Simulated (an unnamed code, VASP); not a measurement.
**Two plane-wave programs on Cu3Au**

The input INCAR:

```
ALGO = Normal
DIPOL = 0.5 0.5 0.500
EDIFF = 1E-6
ENCUT = 520
GGA = PS
GGA_COMPAT = False
IDIPOL = 3
ISIF = 2
ISMEAR = 0
KPAR = 4
LASPH = True
LCHARG = False
LDIPOL = True
LREAL = False
LWAVE = False
NBANDS = 174
NELM = 120
NELMDL = -8
PREC = Accurate
SIGMA = 0.1
```

Contents of KPOINTS:

```
k-points
0
Gamma
  9 9 1
```

The input POSCAR:

```
Cu3Au
1.0
    5.2506763754      0.0000000000      0.0000000000
   -2.6253381877      4.5472191282      0.0000000000
    0.0000000000      0.0000000000     27.8614779243
Cu Au
21 7
Direct
    0.1666666667      0.8333333333      0.2691888787
    0.1666666667      0.3333333333      0.2691888787
    0.6666666667      0.8333333333      0.2691888787
    0.8333333333      0.1666666667      0.3461259191
    0.8333333333      0.6666666667      0.3461259191
    0.3333333333      0.1666666667      0.3461259191
    0.5000000000      0.5000000000      0.4230629596
    0.5000000000      0.0000000000      0.4230629596
    0.0000000000      0.5000000000      0.4230629596
    0.1666666667      0.8333333333      0.5000000000
    0.1666666667      0.3333333333      0.5000000000
    0.6666666667      0.8333333333      0.5000000000
    0.8333333333      0.1666666667      0.5769370404
    0.8333333333      0.6666666667      0.5769370404
    0.3333333333      0.1666666667      0.5769370404
    0.5000000000      0.5000000000      0.6538740809
    0.5000000000      0.0000000000      0.6538740809
    0.0000000000      0.5000000000      0.6538740809
    0.1666666667      0.8333333333      0.7308111213
    0.1666666667      0.3333333333      0.7308111213
    0.6666666667      0.8333333333      0.7308111213
    0.6666666667      0.3333333333      0.2691888787
    0.3333333333      0.6666666667      0.3461259191
    0.0000000000      0.0000000000      0.4230629596
    0.6666666667      0.3333333333      0.5000000000
    0.3333333333      0.6666666667      0.5769370404
    0.0000000000      0.0000000000      0.6538740809
    0.6666666667      0.3333333333      0.7308111213
```

Input for the unnamed code:

```yaml
crystal:
  lattice:
    - [5.2506763754, 0.0, 0.0]
    - [-2.6253381877, 4.5472191282, 0.0]
    - [0.0, 0.0, 27.8614779243]
  atoms:
    - { symbol: Cu, position: [0.1666666667, 0.8333333333, 0.2691888787] }
    - { symbol: Cu, position: [0.1666666667, 0.3333333333, 0.2691888787] }
    - { symbol: Cu, position: [0.6666666667, 0.8333333333, 0.2691888787] }
    - { symbol: Au, position: [0.6666666667, 0.3333333333, 0.2691888787] }
    - { symbol: Cu, position: [0.8333333333, 0.1666666667, 0.3461259191] }
    - { symbol: Cu, position: [0.8333333333, 0.6666666667, 0.3461259191] }
    - { symbol: Cu, position: [0.3333333333, 0.1666666667, 0.3461259191] }
    - { symbol: Au, position: [0.3333333333, 0.6666666667, 0.3461259191] }
    - { symbol: Cu, position: [0.5, 0.5, 0.4230629596] }
    - { symbol: Cu, position: [0.5, 0.0, 0.4230629596] }
    - { symbol: Cu, position: [0.0, 0.5, 0.4230629596] }
    - { symbol: Au, position: [0.0, 0.0, 0.4230629596] }
    - { symbol: Cu, position: [0.1666666667, 0.8333333333, 0.5] }
    - { symbol: Cu, position: [0.1666666667, 0.3333333333, 0.5] }
    - { symbol: Cu, position: [0.6666666667, 0.8333333333, 0.5] }
    - { symbol: Au, position: [0.6666666667, 0.3333333333, 0.5] }
    - { symbol: Cu, position: [0.8333333333, 0.1666666667, 0.5769370404] }
    - { symbol: Cu, position: [0.8333333333, 0.6666666667, 0.5769370404] }
    - { symbol: Cu, position: [0.3333333333, 0.1666666667, 0.5769370404] }
    - { symbol: Au, position: [0.3333333333, 0.6666666667, 0.5769370404] }
    - { symbol: Cu, position: [0.5, 0.5, 0.6538740809] }
    - { symbol: Cu, position: [0.5, 0.0, 0.6538740809] }
    - { symbol: Cu, position: [0.0, 0.5, 0.6538740809] }
    - { symbol: Au, position: [0.0, 0.0, 0.6538740809] }
    - { symbol: Cu, position: [0.1666666667, 0.8333333333, 0.7308111213] }
    - { symbol: Cu, position: [0.1666666667, 0.3333333333, 0.7308111213] }
    - { symbol: Cu, position: [0.6666666667, 0.8333333333, 0.7308111213] }
    - { symbol: Au, position: [0.6666666667, 0.3333333333, 0.7308111213] }
basis:
  ecutwfc: 420
kpoints:
  mp_grid: { grid: [9, 9, 1] }
hamiltonian:
  xc: pbesol
scf:
  occupations: { method: gaussian, width: 0.1 }
output:
  forces: true
  stress: true
  eigenvalues: true
  write_density: true
  write_potential: true
  elf: true
  volumetric_format: npy
efield:
  axis: 3
  dipole_correction: true
```

Alike in both runs: task single point; functional PBEsol; k mesh 9 × 9 × 1; occupations gaussian, width 0.1 eV; no spin polarisation.

```csv
,VASP,unnamed code
version,VASP 6.6.1,unnamed code
potentials or method,"VASP PAW PBE potentials, release 64 (Cu, Au)","scalar-relativistic, plane waves, PAW"
plane-wave cutoff (eV),520,420
valence electrons in the cell,308,532
```

The unnamed code gave:

| Item | Value |
| --- | --- |
| gap on the k mesh at the Fermi level (eV) | none |
| rms of the force components (eV/Å) | 0.089 |

What did VASP give for the same quantities?

gap on the k mesh at the Fermi level (eV): none; rms of the force components (eV/Å): 0.087.

VASP's potentials were made for PBE, not for PBEsol. A gap of «none» marks a metal or a gap that the smearing closes. VASP's potentials hold 308 valence electrons a cell and the unnamed code's 532, so a difference there can come from the potentials and not from the codes. The unnamed code's warnings: xc potential rough in thin density.

Spin-orbit coupling is off throughout.

Run times:

|  | unnamed code | VASP |
| --- | --- | --- |
| wall time | 119 s | not given |
| run on | 4 threads | 4 cores (one MPI rank each) |
| processor | Intel Xeon Platinum 8488C (Sapphire Rapids) | AMD EPYC 9R14 (Zen 4) |
| launch command | `dft run input.yaml --threads 4 --pin off --max-ram 10240MiB --backend cpu --events-out ev --progress --plain --runs-dir out` | `mpirun -np 4 vasp_std > vasp.out` |

Each run was timed once on a shared host, so it is rough. A time includes anything else that the run computed. The unnamed code was a development build.
